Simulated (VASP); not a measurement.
# Ga2AsP (P-4m2) in VASP: further runs, part 2 of 2

VASP 6.6.1. The steps go on from the part before.

### Step 5. Single point, PBE

Contents of INCAR:

```
PREC = Accurate
ENCUT = 500
EDIFF = 1E-6
ISMEAR = 0
SIGMA = 0.001
LREAL = F
LASPH = T
NELM = 120
ALGO = Normal
ISIF = 2
LWAVE = F
LCHARG = F
GGA = PE
NBANDS = 26
GGA_COMPAT = F
```

Contents of KPOINTS:

```
regular mesh
0
Gamma
  4 4 4
```

Contents of POSCAR:

```
Ga2AsP
1.0
    3.9313280010      0.0000000000      0.0000000000
    0.0000000000      3.9313280010      0.0000000000
    0.0000000000      0.0000000000      5.5531814462
P Ga As
1 2 1
Direct
    0.0000000000      0.0000000000      0.0000000000
    0.0000000000      0.5000000000      0.7585251816
    0.5000000000      0.0000000000      0.2414748184
    0.5000000000      0.5000000000      0.5000000000
```

Potentials or basis: VASP PAW PBE potentials, release 64 (P, Ga_d, As).

Command:

```
cat potpaw_PBE.64/P/POTCAR potpaw_PBE.64/Ga_d/POTCAR potpaw_PBE.64/As/POTCAR > POTCAR
mpirun -np 1 vasp_std > vasp.out
```

OUTCAR:

```text
PREC = Accurate
   ENCUT = 500
   EDIFF = 1E-6
   ISMEAR = 0
   LREAL = F
   LASPH = T
   NELM = 120
   ISIF = 2
   GGA = PE

 ion  position               nearest neighbor table
   1  0.000  0.000  0.000-   2 2.38   3 2.38   2 2.38   3 2.38
   2  0.000  0.500  0.759-   1 2.38   1 2.38   4 2.43   4 2.43
   3  0.500  0.000  0.241-   1 2.38   1 2.38   4 2.43   4 2.43
   4  0.500  0.500  0.500-   2 2.43   3 2.43   3 2.43   2 2.43

  LATTYP: Found a simple tetragonal cell.
 ALAT       =     3.9313280010
 C/A-ratio  =     1.4125459501

  Lattice vectors:

 A1 = (   3.9313280010,   0.0000000000,   0.0000000000)
 A2 = (   0.0000000000,   3.9313280010,   0.0000000000)
 A3 = (   0.0000000000,   0.0000000000,   5.5531814462)

Analysis of symmetry for initial positions (statically):
=====================================================================
 Subroutine PRICEL returns:
 Original cell was already a primitive cell.

 Routine SETGRP: Setting up the symmetry group for a
 simple tetragonal supercell.

 Subroutine GETGRP returns: Found  8 space group operations
 (whereof  8 operations were pure point group operations)
 out of a pool of 16 trial point group operations.

The static configuration has the point symmetry D_2d.

Analysis of symmetry for dynamics (positions and initial velocities):
=====================================================================
 Subroutine PRICEL returns:
 Original cell was already a primitive cell.

 Routine SETGRP: Setting up the symmetry group for a
 simple tetragonal supercell.

 Subroutine GETGRP returns: Found  8 space group operations
 (whereof  8 operations were pure point group operations)
 out of a pool of 16 trial point group operations.

The dynamic configuration has the point symmetry D_2d.

 Subroutine INISYM returns: Found  8 space group operations
 (whereof  8 operations are pure point group operations),
 and found     1 'primitive' translations

[... 108 lines left out ...]
   IALGO  =     38    algorithm
   IMIX   =      4    mixing-type and parameters
     AMIX     =   0.40;   BMIX     =  1.00
     AMIX_MAG =   1.60;   BMIX_MAG =  1.00
  volume/ion in A,a.u.               =      21.46       144.80
  Fermi-wavevector in a.u.,A,eV,Ry     =   1.225469  2.315800 20.432866  1.501773
  Thomas-Fermi vector in A             =   2.360505
   LORBIT       =      0    0 simple, 1 ext, 2 COOP (PROOUT), +10 PAW based schemes
   GGA     = PE    functional components
   LHFCALC =     F    Hartree Fock is set to
   AEXX    =    0.0000 exact exchange contribution
   IVDW    =     0    specifies the selected vdW correction
   LEPSILON=     F    determine dielectric tensor
   LRPA    =     F    only Hartree local field effects (RPA)
 non-spin polarized calculation
 Gauss-broadening in eV      SIGMA  =   0.00
  energy-cutoff  :      500.00
  volume of cell :       85.83
 maximum number of plane-waves:      2212
 NGX is ok and might be reduce to    30
   NGX = 15   NGY = 15   NGZ = 21

 number of electron      35.9999989 magnetization

 Free energy of the ion-electron system (eV)
  ---------------------------------------------------
  ext. energy  EPLUGINS =         0.00000000
  ---------------------------------------------------
  free energy    TOTEN  =       -17.22691441 eV

  energy without entropy =      -17.22691441  energy(sigma->0) =      -17.22691441

 E-fermi :   4.3492     XC(G=0):  -9.6888

 val. band max:        4.2936414618   @ k =   0.0000   0.0000   0.0000
 cond. band min:       5.3699768658   @ k =   0.0000   0.0000   0.0000
 fundamental gap:      1.0763354040
 Fermi energy:         4.3491814539

 k-point     1 :       0.0000    0.0000    0.0000
  band No.  band energies     occupation
      1     -10.5432      2.00000
      2     -10.4360      2.00000
      3     -10.4360      2.00000
      4     -10.4312      2.00000
      5     -10.3800      2.00000
      6     -10.3794      2.00000
[... 511 lines left out ...]
     25      10.3790      0.00000
     26      10.3790      0.00000

------------------------ aborting loop because EDIFF is reached ----------------------------------------

  FORCE on cell =-STRESS in cart. coord.  units (eV):
  Direction    XX          YY          ZZ          XY          YZ          ZX
  --------------------------------------------------------------------------------------
  -------------------------------------------------------------------------------------
  Total        1.6647161      1.6647161      1.1964028      0.0000000      0.0000000      0.0000000
  in kB       31.0763748     31.0763748     22.3340556      0.0000000      0.0000000      0.0000000
  external PRESSURE =      28.1622684 kB  Pullay stress =       0.0000000 kB

 VOLUME and BASIS-vectors are now :
 -----------------------------------------------------------------------------
  energy-cutoff  :      500.00
  volume of cell :       85.83
      direct lattice vectors                 reciprocal lattice vectors
     3.931328001  0.000000000  0.000000000     0.254366972  0.000000000  0.000000000
     0.000000000  3.931328001  0.000000000     0.000000000  0.254366972  0.000000000
     0.000000000  0.000000000  5.553181446     0.000000000  0.000000000  0.180076954

 POSITION                                       TOTAL-FORCE (eV/Angst)
 -----------------------------------------------------------------------------------
      0.00000      0.00000      0.00000        -0.000000     -0.000000      0.000000
      0.00000      1.96566      4.21223        -0.000000     -0.000000      0.068104
      1.96566      0.00000      1.34095         0.000000     -0.000000     -0.068104
      1.96566      1.96566      2.77659        -0.000000      0.000000      0.000000
 -----------------------------------------------------------------------------------
    total drift:                                0.000000      0.000000     -0.000000

  FREE ENERGIE OF THE ION-ELECTRON SYSTEM (eV)
  ---------------------------------------------------
  free  energy   TOTEN  =       -17.2269144141 eV

  energy  without entropy=      -17.2269144141  energy(sigma->0) =      -17.22691441
```

OSZICAR:

```text
N       E                     dE             d eps       ncg     rms          rms(c)
DAV:   1     0.236082571902E+03    0.23608E+03   -0.16652E+04   952   0.194E+03
DAV:   2     0.100737004570E+02   -0.22601E+03   -0.21827E+03  1016   0.437E+02
DAV:   3    -0.167607511350E+02   -0.26834E+02   -0.26339E+02  1186   0.119E+02
DAV:   4    -0.176479643811E+02   -0.88721E+00   -0.88465E+00  1056   0.218E+01
DAV:   5    -0.176713922625E+02   -0.23428E-01   -0.23411E-01  1210   0.334E+00    0.512E+00
DAV:   6    -0.172676122105E+02    0.40378E+00   -0.66386E-01  1376   0.114E+01    0.303E+00
DAV:   7    -0.172245749692E+02    0.43037E-01   -0.31808E-01  1082   0.291E+00    0.129E+00
DAV:   8    -0.172268648775E+02   -0.22899E-02   -0.53846E-02  1174   0.286E+00    0.176E-01
DAV:   9    -0.172265244218E+02    0.34046E-03   -0.78787E-03  1164   0.147E+00    0.635E-02
DAV:  10    -0.172267804626E+02   -0.25604E-03   -0.11263E-03  1090   0.278E-01    0.312E-02
DAV:  11    -0.172269046085E+02   -0.12415E-03   -0.17294E-04  1092   0.812E-02    0.198E-02
DAV:  12    -0.172269116996E+02   -0.70911E-05   -0.12838E-05  1216   0.207E-02    0.729E-03
DAV:  13    -0.172269142379E+02   -0.25383E-05   -0.45816E-06   864   0.127E-02    0.249E-03
DAV:  14    -0.172269144141E+02   -0.17616E-06   -0.19866E-07   618   0.536E-03
   1 F= -.17226914E+02 E0= -.17226914E+02  d E =0.000000E+00
```

stdout:

```text
POSCAR found type information on POSCAR P GaAs
 POSCAR found :  3 types and       4 ions
 scaLAPACK will be used
 LDA part: xc-table for (Slater+PW92), standard interpolation
 POSCAR, INCAR and KPOINTS ok, starting setup
 FFT: planning ... GRIDC
 FFT: planning ... GRID_SOFT
 FFT: planning ... GRID
 WAVECAR not read
 entering main loop
```

Wall time 32 s (1 thread of Intel Xeon Platinum 8259CL at 2.50GHz (Skylake/Cascade Lake), shared host); peak memory 0.2 GiB.

Results:

| Quantity | Value |
| --- | --- |
| Free energy | -17.2269 eV |
| Pressure | 2.8 GPa |
| Largest force | 0.068 eV/Å |
| Band gap on the k mesh | 1.08 eV |

Forces in eV/Å, atoms in the order of the input:
```
P    0.000  0.000  0.000
Ga   0.000  0.000  0.068
Ga   0.000  0.000 -0.068
As   0.000  0.000  0.000
```

Stress tensor (GPa, compression positive):
```
3.11 0.00 0.00
0.00 3.11 0.00
0.00 0.00 2.23
```

Levels at points of the mesh, in eV from the valence-band top:
| k point | band 16 | band 17 | band 18 | band 19 | band 20 | band 21 |
| --- | --- | --- | --- | --- | --- | --- |
| (0.00, 0.00, 0.00) | -0.03 | 0.00 | 0.00 | 1.08 | 1.54 | 1.65 |
| (0.50, 0.00, 0.00) | -3.37 | -1.52 | -0.96 | 2.65 | 3.16 | 5.54 |
| (0.50, 0.50, 0.00) | -2.69 | -2.69 | -2.58 | 1.28 | 1.71 | 1.71 |
| (0.00, 0.00, 0.50) | -1.97 | -1.46 | -1.46 | 1.82 | 2.20 | 3.42 |
| (0.50, 0.00, 0.50) | -1.18 | -1.13 | -0.86 | 1.26 | 1.29 | 4.43 |
| (0.50, 0.50, 0.50) | -3.57 | -3.43 | -3.39 | 4.66 | 4.70 | 4.70 |

A k mesh can miss the band edges.

### Step 6. The runs side by side

```tsv
k mesh	smearing	gap on the mesh (eV)	pressure (GPa)	largest force (eV/Å)
2 × 2 × 2	gaussian 0.01 eV	1.04	5.0	0.05
4 × 4 × 4	gaussian 0.01 eV	1.08	2.8	0.07
4 × 4 × 4	fermi-dirac 0.001 eV	1.08	2.8	0.07
4 × 4 × 4	gaussian 0.001 eV	1.08	2.8	0.07
```

Alike in all rows: task single point; level PBE; potentials or basis VASP PAW PBE potentials, release 64 (P, Ga_d, As); no spin polarisation; cell as given; cutoff (eV) 500.

Caveats: some runs use coarse meshes.

Total energies depend on the potentials used, so only differences within one code and one set of settings carry meaning.
